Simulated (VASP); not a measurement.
# ZrSn2S3 (R-3m) in VASP: further runs, part 2 of 2

VASP 6.6.1. Earlier steps stand in the parts before.

### 4 Single point, PBE

This run uses another cell than the first one, of 24.44 Å³/atom.

The input, INCAR:

```
SYSTEM = ZrSn2S3
PREC = Accurate
ENCUT = 520
EDIFF = 1E-6
ISMEAR = 0
SIGMA = 0.1
LREAL = .FALSE.
LASPH = .TRUE.
NELM = 80
ALGO = Normal
ISIF = 2
LWAVE = .FALSE.
LCHARG = .FALSE.
GGA = PE
NBANDS = 38
```

The input, KPOINTS:

```
regular mesh
0
G
  6 6 6
  0 0 0
```

The input, POSCAR:

```
ZrSn2S3
1.0
    3.0505312600      1.7612250400      4.5488166600
   -3.0505312600      1.7612250400      4.5488166600
    0.0000000000     -3.5224500800      4.5488166600
Zr Sn S
1 2 3
Direct
    0.0000000000      0.0000000000      0.0000000000
    0.6270700100      0.6270700100      0.6270700100
    0.3729299900      0.3729299900      0.3729299900
    0.0000000000      0.5000000000      0.0000000000
    0.5000000000      0.0000000000      0.0000000000
    0.0000000000      0.0000000000      0.5000000000
```

Started as:

```console
$ cat potpaw_PBE.64/Zr_sv/POTCAR potpaw_PBE.64/Sn_d/POTCAR potpaw_PBE.64/S/POTCAR > POTCAR
$ mpirun -np 1 vasp_std > vasp.out
```

It took 2.3 min on 1 thread of Intel Xeon 6975P-C (Granite Rapids), shared host; peak memory 0.39 GiB.

Results (log left out):

- Free energy: -28.6814 eV
- Pressure: -9.1 GPa
- Largest force: 0.307 eV/Å
- Band gap on the k mesh: zero (bands 29 and 30 overlap by 0.72 eV)

Forces on the atoms (eV/Å):
```
Zr   0.000  0.000  0.000
Sn   0.000  0.000  0.307
Sn   0.000  0.000 -0.307
S    0.000  0.000  0.000
S    0.000  0.000  0.000
S    0.000  0.000  0.000
```

Stress tensor (GPa, compression positive):
```
 -4.09   0.00   0.00
  0.00  -4.09   0.00
  0.00   0.00 -19.11
```

Levels at points of the mesh, in eV from the Fermi level:
```csv
k point,band 27,band 28,band 29,band 30,band 31,band 32
"(0.00, 0.00, 0.00)",-1.95,-1.11,-0.03,0.41,0.41,1.08
"(0.50, 0.00, 0.00)",-1.55,-0.81,0.37,0.56,0.73,0.83
"(0.50, 0.50, 0.00)",-1.81,-0.40,0.20,0.29,0.35,0.66
"(0.50, 0.50, 0.50)",0.06,0.36,0.36,0.62,0.62,0.94
```

Caveat: the stress differs along the axes, from -19 to -4 GPa; spin-orbit coupling is left out, which moves the levels of the heavy elements.

### 5 Relaxation of cell and atoms, PBE

The input, INCAR:

```
SYSTEM = ZrSn2S3
ALGO = Normal
EDIFF = 1E-6
EDIFFG = -0.01
ENCUT = 600
GGA = PE
IBRION = 2
ISIF = 3
ISMEAR = 0
LASPH = .TRUE.
LCHARG = .FALSE.
LREAL = .FALSE.
LWAVE = .FALSE.
NELM = 100
NSW = 100
PREC = Accurate
SIGMA = 0.1
```

The input, KPOINTS:

```
k-points
0
G
  6 6 6
  0 0 0
```

The input, POSCAR:

```
ZrSn2S3
1.0
    3.4987264387      2.0199906512      3.3829655320
   -3.4987264387      2.0199906512      3.3829655320
    0.0000000000     -4.0399813025      3.3829655320
Zr Sn S
1 2 3
Direct
    0.0000000000      0.0000000000      0.0000000000
    0.6591240246      0.6591240246      0.6591240246
    0.3408759754      0.3408759754      0.3408759754
    0.0000000000      0.5000000000      0.0000000000
    0.5000000000      0.0000000000      0.0000000000
    0.0000000000      0.0000000000      0.5000000000
```

Potentials or basis: VASP PAW PBE potentials, release 64 (Zr_sv, Sn_d, S).

Started as:

```console
$ cat potpaw_PBE.64/Zr_sv/POTCAR potpaw_PBE.64/Sn_d/POTCAR potpaw_PBE.64/S/POTCAR > POTCAR
$ mpirun -np 1 vasp_std > vasp.out
```

OUTCAR:

```text
SYSTEM = ZrSn2S3
   EDIFF = 1E-6
   EDIFFG = -0.01
   ENCUT = 600
   GGA = PE
   IBRION = 2
   ISIF = 3
   ISMEAR = 0
   LASPH = .TRUE.
   LREAL = .FALSE.
   NELM = 100
   NSW = 100
   PREC = Accurate

 ion  position               nearest neighbor table
   1  0.000  0.000  0.000-   4 2.63   5 2.63   4 2.63   5 2.63   6 2.63   6 2.63   2 3.46   3 3.46

   2  0.659  0.659  0.659-   6 2.68   5 2.68   4 2.68   3 3.23   1 3.46
   3  0.341  0.341  0.341-   6 2.68   5 2.68   4 2.68   2 3.23   1 3.46
   4  0.000  0.500  0.000-   1 2.63   1 2.63   3 2.68   2 2.68
   5  0.500  0.000  0.000-   1 2.63   1 2.63   3 2.68   2 2.68
   6  0.000  0.000  0.500-   1 2.63   1 2.63   3 2.68   2 2.68

  LATTYP: Found a trigonal (rhomboedric) cell.
 ALAT       =     5.2693362689
 COS(alpha) =     0.1182648778

  Lattice vectors:

 A1 = (   3.4987264387,   2.0199906512,   3.3829655320)
 A2 = (  -3.4987264387,   2.0199906512,   3.3829655320)
 A3 = (   0.0000000000,  -4.0399813025,   3.3829655320)

Analysis of symmetry for initial positions (statically):
=====================================================================
 Subroutine PRICEL returns:
 Original cell was already a primitive cell.

 Routine SETGRP: Setting up the symmetry group for a
 trigonal (rhombohedral) supercell.

 Subroutine GETGRP returns: Found 12 space group operations
 (whereof 12 operations were pure point group operations)
 out of a pool of 12 trial point group operations.

The static configuration has the point symmetry D_3d.

Analysis of symmetry for dynamics (positions and initial velocities):
=====================================================================
 Subroutine PRICEL returns:
 Original cell was already a primitive cell.

 Routine SETGRP: Setting up the symmetry group for a
 trigonal (rhombohedral) supercell.

 Subroutine GETGRP returns: Found 12 space group operations
 (whereof 12 operations were pure point group operations)
[... 136 lines left out ...]
   LHFCALC =     F    Hartree Fock is set to
   AEXX    =    0.0000 exact exchange contribution
   IVDW    =     0    specifies the selected vdW correction
   LEPSILON=     F    determine dielectric tensor
   LRPA    =     F    only Hartree local field effects (RPA)
 conjugate gradient relaxation of ions
 non-spin polarized calculation
 Gauss-broadening in eV      SIGMA  =   0.10
  energy-cutoff  :      600.00
  volume of cell :      143.45
 maximum number of plane-waves:      4809
   NGX = 21   NGY = 21   NGZ = 21

--------------------------------------- Ionic step        1  -------------------------------------------

 number of electron      58.0000015 magnetization

 Free energy of the ion-electron system (eV)
  ---------------------------------------------------
  ext. energy  EPLUGINS =         0.00000000
  ---------------------------------------------------
  free energy    TOTEN  =       -32.21740901 eV

  energy without entropy =      -32.19617605  energy(sigma->0) =      -32.20679253

------------------------ aborting loop because EDIFF is reached ----------------------------------------

  FORCE on cell =-STRESS in cart. coord.  units (eV):
  Direction    XX          YY          ZZ          XY          YZ          ZX
  --------------------------------------------------------------------------------------
  -------------------------------------------------------------------------------------
  Total        0.1166323      0.1166323     -0.0008919     -0.0000000      0.0000000      0.0000000
  in kB        1.3026303      1.3026303     -0.0099610     -0.0000000      0.0000000      0.0000000
  external PRESSURE =       0.8650999 kB  Pullay stress =       0.0000000 kB
[... 227 lines left out ...]
--------------------------------------- Ionic step        7  -------------------------------------------

 number of electron      58.0000012 magnetization

 Free energy of the ion-electron system (eV)
  ---------------------------------------------------
  ext. energy  EPLUGINS =         0.00000000
  ---------------------------------------------------
  free energy    TOTEN  =       -32.21771934 eV

  energy without entropy =      -32.19674240  energy(sigma->0) =      -32.20723087

 E-fermi :   7.1916     XC(G=0):  -9.8606

 val. band max:        7.1884290000   @ k =  -0.3333   0.3333   0.1667
 cond. band min:       7.1980198676   @ k =   0.3333   0.1667   0.0000
 fundamental gap:      0.0095908676
 Fermi energy:         7.1915787463

 k-point     1 :       0.0000    0.0000    0.0000
  band No.  band energies     occupation
      1     -43.0919      2.00000
      2     -21.1393      2.00000
      3     -21.1393      2.00000
      4     -21.1117      2.00000
      5     -15.1624      2.00000
      6     -15.1562      2.00000
[... 877 lines left out ...]
     33       8.7958      0.00000
     34       9.3411      0.00000

 [... further k-points ...]

------------------------ aborting loop because EDIFF is reached ----------------------------------------

  FORCE on cell =-STRESS in cart. coord.  units (eV):
  Direction    XX          YY          ZZ          XY          YZ          ZX
  --------------------------------------------------------------------------------------
  -------------------------------------------------------------------------------------
  Total       -0.0311252     -0.0311252     -0.0070417     -0.0000000      0.0000000     -0.0000000
  in kB       -0.3463079     -0.3463079     -0.0783483     -0.0000000      0.0000000     -0.0000000
  external PRESSURE =      -0.2569880 kB  Pullay stress =       0.0000000 kB
[... 21 lines left out ...]
  FREE ENERGIE OF THE ION-ELECTRON SYSTEM (eV)
  ---------------------------------------------------
  free  energy   TOTEN  =       -32.2177193410 eV

  energy  without entropy=      -32.1967423970  energy(sigma->0) =      -32.20723087

 reached required accuracy - stopping structural energy minimisation
```

OSZICAR:

```text
N       E                     dE             d eps       ncg     rms          rms(c)
DAV:   1     0.692412782468E+03    0.69241E+03   -0.30192E+04  2252   0.232E+03
DAV:   2     0.795906267365E+02   -0.61282E+03   -0.60277E+03  2216   0.619E+02
DAV:   3    -0.261211339864E+02   -0.10571E+03   -0.10347E+03  2626   0.207E+02
DAV:   4    -0.341580442688E+02   -0.80369E+01   -0.79050E+01  3356   0.528E+01
[... 56 lines left out ...]
DAV:   2    -0.322177427330E+02    0.73849E-04   -0.34175E-04  2684   0.140E-01    0.242E-02
DAV:   3    -0.322177266768E+02    0.16056E-04   -0.69963E-05  3164   0.596E-02    0.117E-02
DAV:   4    -0.322177220880E+02    0.45888E-05   -0.15950E-05  3380   0.283E-02    0.814E-03
DAV:   5    -0.322177202140E+02    0.18741E-05   -0.18003E-06  1850   0.755E-03    0.315E-03
DAV:   6    -0.322177193410E+02    0.87302E-06   -0.45253E-07  1126   0.588E-03
   7 F= -.32217719E+02 E0= -.32207231E+02  d E =-.264926E-04
```

CONTCAR:

```text
ZrSn2S3
   1.00000000000000
     3.5092572342233272    2.0260706088304095    3.3755104490074026
    -3.5092572342233272    2.0260706088304095    3.3755104490074026
     0.0000000000000000   -4.0521412177608989    3.3755104490072707
  Zr              Sn              S
     1     2     3
Direct
     0.0000000000000000    0.0000000000000000    0.0000000000000000
     0.6595194221426386    0.6595194221426386    0.6595194221426385
     0.3404805778573615    0.3404805778573615    0.3404805778573615
     0.0000000000000000    0.5000000000000000    0.0000000000000000
     0.5000000000000000    0.0000000000000000    0.0000000000000000
     0.0000000000000000    0.0000000000000000    0.5000000000000000

  0.00000000E+00  0.00000000E+00  0.00000000E+00
  0.00000000E+00  0.00000000E+00  0.00000000E+00
  0.00000000E+00  0.00000000E+00  0.00000000E+00
  0.00000000E+00  0.00000000E+00  0.00000000E+00
  0.00000000E+00  0.00000000E+00  0.00000000E+00
  0.00000000E+00  0.00000000E+00  0.00000000E+00
```

Run time: 7.4 min. Hardware: 1 thread of Intel Xeon 6975P-C (Granite Rapids), shared host; peak memory 0.38 GiB.

Results:

```
Free energy                           : -32.2177 eV
Relaxed volume                        : 24.00 Å³/atom
Relaxed cell                          : a = 5.274 Å, b = 5.274 Å, c = 5.274 Å, α = 83.43°, β = 83.43°, γ = 83.43°
Space group after relaxing (to 0.1 Å) : R-3m (No. 166)
Energy gained by relaxing             : 0.1 meV/atom
Ionic steps                           : 7
Pressure after relaxing               : 0.0 GPa
Largest force after relaxing          : 0.008 eV/Å
Band gap on the k mesh                : zero (bands 29 and 30 overlap by 1.87 eV)
```

Forces in eV/Å, atoms in the order of the input:
```
Zr   0.000  0.000  0.000
Sn   0.000  0.000  0.008
Sn   0.000  0.000 -0.008
S    0.000  0.000  0.000
S    0.000  0.000  0.000
S    0.000  0.000  0.000
```

The path:
```tsv
step	energy change (eV)	largest force (eV/Å)	pressure (GPa)	volume (Å³)
1	0.0000	0.0025	0.09	143.45
2	-0.0001	0.0144	-0.02	143.72
3	-0.0001	0.0168	-0.05	143.78
4	-0.0002	0.0155	-0.02	143.81
5	-0.0003	0.0132	0.02	143.85
6	-0.0003	0.0104	-0.01	143.94
7	-0.0003	0.0082	-0.03	144.00
```

Final structure:
```
CELL_PARAMETERS angstrom
3.50926 2.02607 3.37551
-3.50926 2.02607 3.37551
0.00000 -4.05214 3.37551
ATOMIC_POSITIONS crystal
Zr 0.00000 0.00000 0.00000
Sn 0.65952 0.65952 0.65952
Sn 0.34048 0.34048 0.34048
S 0.00000 0.50000 0.00000
S 0.50000 0.00000 0.00000
S 0.00000 0.00000 0.50000
```

Levels at points of the mesh, in eV from the Fermi level:
| k point | band 27 | band 28 | band 29 | band 30 | band 31 | band 32 |
| --- | --- | --- | --- | --- | --- | --- |
| (0.00, 0.00, 0.00) | -2.34 | -1.97 | -1.35 | -1.17 | -1.17 | 0.26 |
| (0.50, 0.00, 0.00) | -2.65 | -2.38 | -0.65 | 0.58 | 0.64 | 0.91 |
| (0.50, 0.50, 0.00) | -2.80 | -2.34 | 0.70 | 0.71 | 0.85 | 1.08 |
| (0.50, 0.50, 0.50) | -1.74 | -1.51 | -0.49 | 1.22 | 1.22 | 1.71 |

Caveat: spin-orbit coupling is left out, which moves the levels of the heavy elements.

### 6 Relaxation of cell and atoms, PBE

This run uses another cell than the first one, of 24.44 Å³/atom.

The input, INCAR:

```
SYSTEM = ZrSn2S3
ALGO     = Normal         ! electronic algorithm
EDIFF    = 1E-7           ! SCF threshold, eV
EDIFFG   = -0.04          ! ionic threshold
ENCUT    = 600            ! plane-wave cutoff, eV
GGA      = PE             ! functional
IBRION   = 2              ! ionic algorithm
ISIF     = 3              ! what is computed and relaxed
ISMEAR   = 0              ! smearing method
LASPH    = .True.         ! aspherical terms in the spheres
LCHARG   = .False.        ! write CHGCAR
LREAL    = .False.        ! projectors in reciprocal space
LWAVE    = .False.        ! write WAVECAR
NELM     = 100            ! most SCF steps
NSW      = 90             ! ionic steps
PREC     = Accurate       ! precision mode
SIGMA    = 0.1            ! smearing width, eV
```

The input, KPOINTS:

```
k-points
0
Gamma
  6 6 6
  0 0 0
```

The input, POSCAR:

```
ZrSn2S3
1.0
    3.0505312600      1.7612250400      4.5488166600
   -3.0505312600      1.7612250400      4.5488166600
    0.0000000000     -3.5224500800      4.5488166600
Zr Sn S
1 2 3
Direct
    0.0000000000      0.0000000000      0.0000000000
    0.6270700100      0.6270700100      0.6270700100
    0.3729299900      0.3729299900      0.3729299900
    0.0000000000      0.5000000000      0.0000000000
    0.5000000000      0.0000000000      0.0000000000
    0.0000000000      0.0000000000      0.5000000000
```

Potentials or basis: VASP PAW PBE potentials, release 64 (Zr_sv, Sn_d, S).

Started as:

```console
$ cat potpaw_PBE.64/Zr_sv/POTCAR potpaw_PBE.64/Sn_d/POTCAR potpaw_PBE.64/S/POTCAR > POTCAR
$ mpirun -np 1 vasp_std > vasp.out
```

Wall time 23 min (1 thread of Intel Xeon 6975P-C (Granite Rapids), shared host); peak memory 0.47 GiB.

It converged, with:

* Free energy: -32.2108 eV
* Relaxed volume: 23.89 Å³/atom
* Relaxed cell: a = 5.267 Å, b = 5.267 Å, c = 5.267 Å, α = 83.31°, β = 83.31°, γ = 83.31°
* Space group after relaxing (to 0.1 Å): R-3m (No. 166)
* Energy gained by relaxing: 588.2 meV/atom
* Ionic steps: 15
* Pressure after relaxing: 0.2 GPa
* Largest force after relaxing: 0.006 eV/Å
* Band gap on the k mesh: zero (bands 29 and 30 overlap by 1.88 eV)

Forces on the atoms (eV/Å):
```
Zr   0.000  0.000  0.000
Sn   0.000  0.000 -0.006
Sn   0.000  0.000  0.006
S    0.000  0.000  0.000
S    0.000  0.000  0.000
S    0.000  0.000  0.000
```

Step by step:
| step | energy change (eV) | largest force (eV/Å) | pressure (GPa) | volume (Å³) |
| --- | --- | --- | --- | --- |
| 1 | 0.0000 | 0.3067 | -9.06 | 146.64 |
| 2 | -1.7580 | 0.4443 | 5.42 | 118.65 |
| 3 | -1.7629 | 0.4636 | 6.26 | 117.82 |
| 4 | -2.5742 | 1.4862 | 11.58 | 118.02 |
| 5 | -2.5708 | 1.5168 | 11.78 | 118.00 |
| 6 | -3.2882 | 1.2421 | 1.51 | 133.85 |
| 7 | -3.3317 | 1.1714 | -1.11 | 140.09 |
| 8 | -3.3318 | 1.1743 | -0.89 | 139.52 |
| 9 | -3.4117 | 0.7850 | -0.51 | 139.13 |
| 10 | -3.4904 | 0.2129 | 0.55 | 138.34 |
| 11 | -3.4963 | 0.0440 | 0.99 | 138.08 |
| 12 | -3.5088 | 0.0579 | -0.09 | 140.74 |
| 13 | -3.5095 | 0.0637 | -0.40 | 141.56 |
| 14 | -3.5188 | 0.0432 | -0.24 | 142.12 |
| 15 | -3.5292 | 0.0058 | 0.20 | 143.32 |

Final structure:
```yaml
crystal:
  lattice:
    - [3.50034, 2.02092, 3.37669]
    - [-3.50034, 2.02092, 3.37669]
    - [0.00000, -4.04184, 3.37669]
  atoms:
    - { symbol: Zr, position: [0.00000, 0.00000, 0.00000] }
    - { symbol: Sn, position: [0.65921, 0.65921, 0.65921] }
    - { symbol: Sn, position: [0.34079, 0.34079, 0.34079] }
    - { symbol: S, position: [0.00000, 0.50000, 0.00000] }
    - { symbol: S, position: [0.50000, 0.00000, 0.00000] }
    - { symbol: S, position: [0.00000, 0.00000, 0.50000] }
```

Levels at points of the mesh, in eV from the Fermi level:
| k point | band 27 | band 28 | band 29 | band 30 | band 31 | band 32 |
| --- | --- | --- | --- | --- | --- | --- |
| (0.00, 0.00, 0.00) | -2.33 | -1.96 | -1.36 | -1.19 | -1.19 | 0.27 |
| (0.50, 0.00, 0.00) | -2.65 | -2.36 | -0.64 | 0.60 | 0.66 | 0.92 |
| (0.50, 0.50, 0.00) | -2.79 | -2.34 | 0.69 | 0.72 | 0.85 | 1.09 |
| (0.50, 0.50, 0.50) | -1.73 | -1.49 | -0.47 | 1.23 | 1.23 | 1.72 |

Caveat: spin-orbit coupling is left out, which moves the levels of the heavy elements.

### 7 Single point, PBE, collinear spin

The input, INCAR:

```
SYSTEM = ZrSn2S3
PREC = Accurate
ENCUT = 500
EDIFF = 1E-6
ISMEAR = 0
SIGMA = 0.1
LREAL = .False.
LASPH = .True.
NELM = 200
ALGO = Normal
ISIF = 2
LWAVE = .False.
LCHARG = .False.
ISPIN = 2
MAGMOM = 1 0 0 0 0 0
LORBIT = 11
LMAXMIX = 4
GGA = PE
NBANDS = 42
GGA_COMPAT = .False.
```

The input, KPOINTS:

```
Automatic mesh
0
Gamma
  3 3 3
  0 0 0
```

The input, POSCAR:

```
ZrSn2S3
1.0
    3.4987264387      2.0199906512      3.3829655320
   -3.4987264387      2.0199906512      3.3829655320
    0.0000000000     -4.0399813025      3.3829655320
Zr Sn S
1 2 3
Direct
    0.0000000000      0.0000000000      0.0000000000
    0.6591240246      0.6591240246      0.6591240246
    0.3408759754      0.3408759754      0.3408759754
    0.0000000000      0.5000000000      0.0000000000
    0.5000000000      0.0000000000      0.0000000000
    0.0000000000      0.0000000000      0.5000000000
```

Started as:

```console
$ cat potpaw_PBE.64/Zr_sv/POTCAR potpaw_PBE.64/Sn_d/POTCAR potpaw_PBE.64/S/POTCAR > POTCAR
$ mpirun -np 1 vasp_std > vasp.out
```

It took 98 s on 1 thread of Intel Xeon 8481C, shared host; peak memory 0.3 GiB.

Results (log left out):

```yaml
Free_energy: -32.0311 eV
Pressure: 0.5 GPa
Largest_force: 0.205 eV/Å
Net_moment: 0.84 μB per cell
Site_moments: Zr +0.26; Sn +0.09; S +0.01 μB
Valence_electrons_inside_the_program's_atomic_spheres: Zr 9.64; Sn 12.10; S 3.72
```

Forces on the atoms (eV/Å):
```
Zr   0.000  0.000  0.000
Sn   0.000  0.000 -0.205
Sn   0.000  0.000  0.205
S    0.000  0.000  0.000
S    0.000  0.000  0.000
S    0.000  0.000  0.000
```

Stress tensor (GPa, compression positive):
```
0.20 0.00 0.00
0.00 0.20 0.00
0.00 0.00 1.02
```

Levels at points of the mesh, in eV from the Fermi level:
Spin up:
```tsv
k point	band 26	band 27	band 28	band 29	band 30	band 31	band 32	band 33
(0.00, 0.00, 0.00)	-2.54	-2.43	-2.12	-1.48	-1.42	-1.42	0.04	0.04
```
Spin down:
```csv
k point,band 24,band 25,band 26,band 27,band 28,band 29,band 30,band 31,band 32,band 33
"(0.00, 0.00, 0.00)",-3.87,-2.50,-2.50,-2.40,-1.95,-1.40,-1.16,-1.16,0.29,0.29
```

Caveat: the k points lie up to 0.40 Å⁻¹ apart; a moment this small can come from the mesh or the smearing; spin-orbit coupling is left out, which moves the levels of the heavy elements.

### 8 The runs side by side

| task | spin | cell | k mesh | cutoff (eV) | gap on the mesh (eV) | pressure (GPa) | relaxed volume (Å³/atom) | largest force (eV/Å) |
| --- | --- | --- | --- | --- | --- | --- | --- | --- |
| single point | off | a = 5.269 Å, angles 83.2°, 6 atoms, atomic positions A | 6 × 6 × 6 | 520 | none | 0.0 | - | - |
| single point | off | a = 5.274 Å, angles 83.4°, 6 atoms, atomic positions B | 6 × 6 × 6 | 520 | none | 0.0 | - | 0.01 |
| single point | off | a = 5.753 Å, angles 64.0°, 6 atoms, atomic positions C | 6 × 6 × 6 | 520 | none | -9.1 | - | 0.31 |
| relaxation of cell and atoms | off | relaxed from a = 5.269 Å, angles 83.2°, 6 atoms, atomic positions A | 6 × 6 × 6 | 600 | none | 0.0 | 24.00 | 0.01 |
| relaxation of cell and atoms | off | relaxed from a = 5.753 Å, angles 64.0°, 6 atoms, atomic positions C | 6 × 6 × 6 | 600 | none | 0.2 | 23.89 | 0.01 |
| single point | collinear | a = 5.269 Å, angles 83.2°, 6 atoms, atomic positions A | 3 × 3 × 3 | 500 | none | 0.5 | - | 0.21 |

Alike in all rows: level PBE; potentials or basis VASP PAW PBE potentials, release 64 (Zr_sv, Sn_d, S); smearing gaussian 0.1 eV.

Caveats: some runs use coarse meshes; spin-orbit coupling is left out, which moves the levels of the heavy elements; the stress differs along the axes, from -19 to -4 GPa (at least some runs); a moment this small can come from the mesh or the smearing (at least some runs).

Total energies depend on the potentials used, so only differences within one code and one set of settings carry meaning.

The gap in the log of VASP goes by the Fermi energy; the results here count the filled bands.